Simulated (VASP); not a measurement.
# MgS (R-3m) in VASP: further runs

Runs on MgS. Level: PBEsol. Tasks: single point, relaxation of the atoms.

Everything below comes from runs of VASP 6.6.1. Logs are shortened: lines on timing, memory, paths and dates and some standing lists are left out, and cuts for length are marked.

## 1. The cell of the first run

The structure is trigonal, space group R-3m (No. 166). The conventional cell has a = 3.701 Å, b = 3.701 Å, c = 8.926 Å, α = 90.00°, β = 90.00°, γ = 120.00°. Mg (site symmetry -3m) has 6 S at 2.60 Å within 3.4 Å. Within 3.4 Å of S (site symmetry -3m) lie 6 Mg at 2.60 Å.

## 2. Single point, PBEsol

INCAR reads:

```
PREC = Accurate
ENCUT = 600
EDIFF = 1E-6
ISMEAR = 0
SIGMA = 0.01
LREAL = False
LASPH = True
NELM = 120
ALGO = Normal
ISIF = 2
LWAVE = False
LCHARG = False
GGA = PS
NBANDS = 11
GGA_COMPAT = False
```

KPOINTS reads:

```
Automatic mesh
0
Gamma
  6 6 6
```

POSCAR reads:

```
MgS
1.0
   -0.0268857530      2.5902363873      2.5902363873
    2.5902363873     -0.0268857530      2.5902363873
    2.5902363873      2.5902363873     -0.0268857530
Mg S
1 1
Direct
    0.0000000000      0.0000000000      0.0000000000
    0.5000000000      0.5000000000      0.5000000000
```

Potentials or basis: VASP PAW PBE potentials, release 64 (Mg, S).

On the command line:

```
cat potpaw_PBE.64/Mg/POTCAR potpaw_PBE.64/S/POTCAR > POTCAR
mpirun -np 1 vasp_std > vasp.out
```

OUTCAR:

```text
PREC = Accurate
   ENCUT = 600
   EDIFF = 1E-6
   ISMEAR = 0
   LREAL = False
   LASPH = True
   NELM = 120
   ISIF = 2
   GGA = PS

 ion  position               nearest neighbor table
   1  0.000  0.000  0.000-   2 2.60   2 2.60   2 2.60   2 2.60   2 2.60   2 2.60
   2  0.500  0.500  0.500-   1 2.60   1 2.60   1 2.60   1 2.60   1 2.60   1 2.60

  LATTYP: Found a trigonal (rhomboedric) cell.
 ALAT       =     3.6632460916
 COS(alpha) =     0.4895939740

  Lattice vectors:

 A1 = (  -0.0268857530,   2.5902363873,   2.5902363873)
 A2 = (   2.5902363873,  -0.0268857530,   2.5902363873)
 A3 = (   2.5902363873,   2.5902363873,  -0.0268857530)

Analysis of symmetry for initial positions (statically):
=====================================================================
 Subroutine PRICEL returns:
 Original cell was already a primitive cell.

 Routine SETGRP: Setting up the symmetry group for a
 trigonal (rhombohedral) supercell.

 Subroutine GETGRP returns: Found 12 space group operations
 (whereof 12 operations were pure point group operations)
 out of a pool of 12 trial point group operations.

The static configuration has the point symmetry D_3d.

Analysis of symmetry for dynamics (positions and initial velocities):
=====================================================================
 Subroutine PRICEL returns:
 Original cell was already a primitive cell.

 Routine SETGRP: Setting up the symmetry group for a
 trigonal (rhombohedral) supercell.

 Subroutine GETGRP returns: Found 12 space group operations
 (whereof 12 operations were pure point group operations)
 out of a pool of 12 trial point group operations.

The dynamic configuration has the point symmetry D_3d.

 Subroutine INISYM returns: Found 12 space group operations
 (whereof 12 operations are pure point group operations),
 and found     1 'primitive' translations

----------------------------------------------------------------------------------------

                                     Primitive cell

  volume of cell :      35.2986

  direct lattice vectors                    reciprocal lattice vectors
    -0.026885753  2.590236387  2.590236387    -0.190052861  0.192046234  0.192046234
     2.590236387 -0.026885753  2.590236387     0.192046234 -0.190052861  0.192046234
     2.590236387  2.590236387 -0.026885753     0.192046234  0.192046234 -0.190052861

  length of vectors
     3.663246092  3.663246092  3.663246092     0.331486956  0.331486956  0.331486956

  position of ions in fractional coordinates (direct lattice)
     0.000000000  0.000000000  0.000000000
     0.500000000  0.500000000  0.500000000

  ion indices of the primitive-cell ions
   primitive index   ion index
                 1           1
                 2           2

----------------------------------------------------------------------------------------

 KPOINTS: Automatic mesh

Automatic generation of k-mesh.
 Grid dimensions read from file:
 generate k-points for:    6    6    6

 Generating k-lattice:

  Cartesian coordinates                     Fractional coordinates (reciprocal lattice)
    -0.031675477  0.032007706  0.032007706     0.166666667  0.000000000  0.000000000
     0.032007706 -0.031675477  0.032007706     0.000000000  0.166666667  0.000000000
     0.032007706  0.032007706 -0.031675477     0.000000000  0.000000000  0.166666667

  Length of vectors
     0.055247826  0.055247826  0.055247826

  Shift w.r.t. Gamma in fractional coordinates (k-lattice)
     0.000000000  0.000000000  0.000000000

 Subroutine IBZKPT returns following result:
 ===========================================

 Found     32 irreducible k-points:

 Following reciprocal coordinates:
            Coordinates               Weight
  0.000000  0.000000  0.000000      1.000000
  0.166667  0.000000 -0.000000      6.000000
  0.333333  0.000000  0.000000      6.000000
  0.500000  0.000000 -0.000000      3.000000
  0.166667  0.166667 -0.000000      6.000000
  0.333333  0.166667  0.000000     12.000000
[... 16 lines left out ...]
  0.500000  0.500000  0.166667      6.000000
 -0.333333  0.500000  0.166667     12.000000
 [... further k-points ...]
   k-points           NKPTS =     32   k-points in BZ     NKDIM =     32   number of bands    NBANDS=     11
   number of dos      NEDOS =    301   number of ions     NIONS =      2
   total plane-waves  NPLWV =  27000
   dimension x,y,z NGX =    30 NGY =   30 NGZ =   30
   dimension x,y,z NGXF=    60 NGYF=   60 NGZF=   60
   ions per type =               1   1
   NGX,Y,Z   is equivalent  to a cutoff of  13.61, 13.61, 13.61 a.u.
   NGXF,Y,Z  is equivalent  to a cutoff of  27.23, 27.23, 27.23 a.u.
 SYSTEM =  unknown system
   PREC   = accura    normal or accurate (medium, high low for compatibility)
   ISTART =      0    job   : 0-new  1-cont  2-samecut
   ICHARG =      2    charge: 1-file 2-atom 10-const
   ISPIN  =      1    spin polarized calculation?
   LNONCOLLINEAR =      F non collinear calculations
   LSORBIT =      F    spin-orbit coupling
   LASPH  =      T    aspherical Exc in radial PAW
   ENCUT  =  600.0 eV  44.10 Ry    6.64 a.u.   7.32  7.32  7.32*2*pi/ulx,y,z
   NELM   =    120;   NELMIN=  2; NELMDL= -5     # of ELM steps
   EDIFF  = 0.1E-05   stopping-criterion for ELM
   LREAL  =      F    real-space projection
   EDIFFG = 0.1E-04   stopping-criterion for IOM
   NSW    =      0    number of steps for IOM
   IBRION =     -1    ionic relax: 0-MD 1-quasi-New 2-CG
   NFREE  =      0    steps in history (QN), initial steepest desc. (CG)
   ISIF   =      2    stress and relaxation
   ISYM   =      2    0-nonsym 1-usesym 2-fastsym
   POTIM  = 0.5000    time-step for ionic-motion
   TEBEG  =    0.0;   TEEND  =   0.0 temperature during run
   PSTRESS=    0.0 pullay stress
   NELECT =       8.0000    total number of electrons
   NUPDOWN=      -1.0000    fix difference up-down
   EMIN   =  10.00;   EMAX   =-10.00  energy-range for DOS
   EFERMI =   0.00;   METHOD = LEGACY
   ISMEAR =     0;   SIGMA  =   0.01  broadening in eV -4-tet -1-fermi 0-gaus
   EFERMI_NEDOS =   21; number of points for ismear=-14 and -15
   IALGO  =     38    algorithm
   IMIX   =      4    mixing-type and parameters
     AMIX     =   0.40;   BMIX     =  1.00
     AMIX_MAG =   1.60;   BMIX_MAG =  1.00
  volume/ion in A,a.u.               =      17.65       119.10
  Fermi-wavevector in a.u.,A,eV,Ry     =   0.998127  1.886186 13.554895  0.996257
  Thomas-Fermi vector in A             =   2.130329
   LORBIT       =      0    0 simple, 1 ext, 2 COOP (PROOUT), +10 PAW based schemes
   GGA     = PS    functional components
   LHFCALC =     F    Hartree Fock is set to
   AEXX    =    0.0000 exact exchange contribution
   IVDW    =     0    specifies the selected vdW correction
   LEPSILON=     F    determine dielectric tensor
   LRPA    =     F    only Hartree local field effects (RPA)
 non-spin polarized calculation
 Gauss-broadening in eV      SIGMA  =   0.01
  energy-cutoff  :      600.00
  volume of cell :       35.30
 maximum number of plane-waves:      1217
 NGX is ok and might be reduce to    30

 number of electron       7.9999999 magnetization

 Free energy of the ion-electron system (eV)
  ---------------------------------------------------
  ext. energy  EPLUGINS =         0.00000000
  ---------------------------------------------------
  free energy    TOTEN  =        -9.06839628 eV

  energy without entropy =       -9.06839628  energy(sigma->0) =       -9.06839628

 E-fermi :   3.8688     XC(G=0):  -9.8267

 val. band max:        3.7508839031   @ k =   0.0000   0.0000   0.0000
 cond. band min:       6.3509236011   @ k =   0.5000   0.5000   0.0000
 fundamental gap:      2.6000396981
 Fermi energy:         3.8688482656

 k-point     1 :       0.0000    0.0000    0.0000
  band No.  band energies     occupation
      1      -9.0120      2.00000
      2       3.6123      2.00000
      3       3.6123      2.00000
      4       3.7509      2.00000
      5       7.2270      0.00000
      6      11.4242      0.00000
      7      11.4242      0.00000
      8      11.6950      0.00000
      9      13.9669      0.00000
     10      13.9669      0.00000
     11      15.9360      0.00000

 k-point     2 :       0.1667    0.0000   -0.0000
  band No.  band energies     occupation
      1      -8.7486      2.00000
      2       1.9732      2.00000
      3       3.4503      2.00000
      4       3.5610      2.00000
      5       8.3471      0.00000
      6      11.1617      0.00000
      7      11.7196      0.00000
      8      11.8995      0.00000
      9      13.1824      0.00000
     10      13.3229      0.00000
     11      15.9697      0.00000

 k-point     3 :       0.3333    0.0000    0.0000
  band No.  band energies     occupation
      1      -8.1121      2.00000
      2      -0.2493      2.00000
      3       3.1701      2.00000
      4       3.2583      2.00000
      5       8.3218      0.00000
      6      10.8864      0.00000
      7      11.0152      0.00000
      8      12.8774      0.00000
      9      14.9595      0.00000
     10      15.0590      0.00000
     11      15.2595      0.00000
[... 267 lines left out ...]
 k-point    23 :       0.5000    0.5000    0.1667
  band No.  band energies     occupation
      1      -7.4138      2.00000
      2      -0.3020      2.00000
      3       1.3500      2.00000
      4       2.1172      2.00000
      5       7.2015      0.00000
      6       9.2229      0.00000
      7      13.4422      0.00000
      8      13.7738      0.00000
      9      16.4759      0.00000
     10      18.4708      0.00000
     11      19.6335      0.00000

 k-point    24 :      -0.3333    0.5000    0.1667
  band No.  band energies     occupation
      1      -7.2803      2.00000
      2      -0.1453      2.00000
      3       1.0351      2.00000
      4       1.4211      2.00000
      5       7.9994      0.00000
      6       9.7597      0.00000
      7      12.7094      0.00000
      8      13.3600      0.00000
      9      17.3131      0.00000
     10      18.5806      0.00000
     11      19.0088      0.00000

 [... further k-points ...]

------------------------ aborting loop because EDIFF is reached ----------------------------------------

  FORCE on cell =-STRESS in cart. coord.  units (eV):
  Direction    XX          YY          ZZ          XY          YZ          ZX
  --------------------------------------------------------------------------------------
  -------------------------------------------------------------------------------------
  Total       -0.2798613     -0.2798613     -0.2798613      0.1197809      0.1197809      0.1197809
  in kB      -12.7026959    -12.7026959    -12.7026959      5.4367670      5.4367670      5.4367670
  external PRESSURE =     -12.7026959 kB  Pullay stress =       0.0000000 kB

 VOLUME and BASIS-vectors are now :
 -----------------------------------------------------------------------------
  energy-cutoff  :      600.00
  volume of cell :       35.30
      direct lattice vectors                 reciprocal lattice vectors
    -0.026885753  2.590236387  2.590236387    -0.190052861  0.192046234  0.192046234
     2.590236387 -0.026885753  2.590236387     0.192046234 -0.190052861  0.192046234
     2.590236387  2.590236387 -0.026885753     0.192046234  0.192046234 -0.190052861

 POSITION                                       TOTAL-FORCE (eV/Angst)
 -----------------------------------------------------------------------------------
      0.00000      0.00000      0.00000         0.000000      0.000000      0.000000
      2.57679      2.57679      2.57679        -0.000000     -0.000000     -0.000000
 -----------------------------------------------------------------------------------
    total drift:                               -0.000000     -0.000000      0.000000

  FREE ENERGIE OF THE ION-ELECTRON SYSTEM (eV)
  ---------------------------------------------------
  free  energy   TOTEN  =        -9.0683962843 eV

  energy  without entropy=       -9.0683962843  energy(sigma->0) =       -9.06839628
```

Run time: 22 s. Hardware: 1 thread of Intel Xeon 8481C, shared host; peak memory 0.17 GiB.

Results:

```yaml
Free_energy: -9.0684 eV
Pressure: -1.3 GPa
Band_gap_on_the_k_mesh: 2.60 eV (least direct gap 3.48 eV)
```

Caveat: the PAW data sets were made with another functional, which shifts forces and pressure a little.

## 3. Relaxation of the atoms, PBEsol (strained cell)

INCAR reads:

```
PREC = Accurate
ENCUT = 520
EDIFF = 1E-7
ISMEAR = 0
SIGMA = 0.02
LREAL = False
LASPH = True
NELM = 120
ALGO = Normal
ISIF = 2
LWAVE = False
LCHARG = False
GGA = PS
IBRION = 2
NSW = 60
EDIFFG = -0.002
GGA_COMPAT = False
NELMIN = 4
```

KPOINTS reads:

```
regular mesh
0
Gamma
  6 6 6
```

POSCAR reads:

```
MgS
1.0
   -0.0276395738      2.5894825665      2.5894825665
    2.5894825665     -0.0276395738      2.5894825665
    2.5894825665      2.5894825665     -0.0276395738
Mg S
1 1
Direct
    0.0000000000      0.0000000000      0.0000000000
    0.5000000000      0.5000000000      0.5000000000
```

Potentials or basis: VASP PAW PBE potentials, release 64 (Mg, S).

On the command line:

```
cat potpaw_PBE.64/Mg/POTCAR potpaw_PBE.64/S/POTCAR > POTCAR
mpirun -np 1 vasp_std > vasp.out
```

Run time: 20 s. Hardware: 1 thread of Intel Xeon 8481C, shared host; peak memory 0.15 GiB.

It converged, with:

* Free energy: -9.0680 eV
* Pressure after relaxing: -1.2 GPa
* Band gap on the k mesh: 2.60 eV (least direct gap 3.48 eV)

Stress tensor (GPa, compression positive):
```
-1.24  0.56  0.56
 0.56 -1.24  0.56
 0.56  0.56 -1.24
```

Final structure:
```yaml
crystal:
  lattice:
    - [-0.02764, 2.58948, 2.58948]
    - [2.58948, -0.02764, 2.58948]
    - [2.58948, 2.58948, -0.02764]
  atoms:
    - { symbol: Mg, position: [0.00000, 0.00000, 0.00000] }
    - { symbol: S, position: [0.50000, 0.50000, 0.50000] }
```

Levels at points of the mesh, in eV from the valence-band top:
```
           k point  band 1  band 2  band 3  band 4  band 5  band 6  band 7  band 8
(0.00, 0.00, 0.00)  -12.77   -0.14   -0.14    0.00    3.48    7.67    7.67    7.95
(0.50, 0.00, 0.00)  -11.46   -5.00   -0.71   -0.63    4.34    6.70    6.84    9.96
(0.50, 0.50, 0.00)  -11.07   -4.35   -1.87   -1.73    2.60    4.16   11.74   12.71
(0.50, 0.50, 0.50)  -11.40   -4.93   -0.76   -0.76    4.19    6.60    6.60    9.91
```

Caveat: the cell differs from its parent crystal (strained cell); the PAW data sets were made with another functional, which shifts forces and pressure a little.
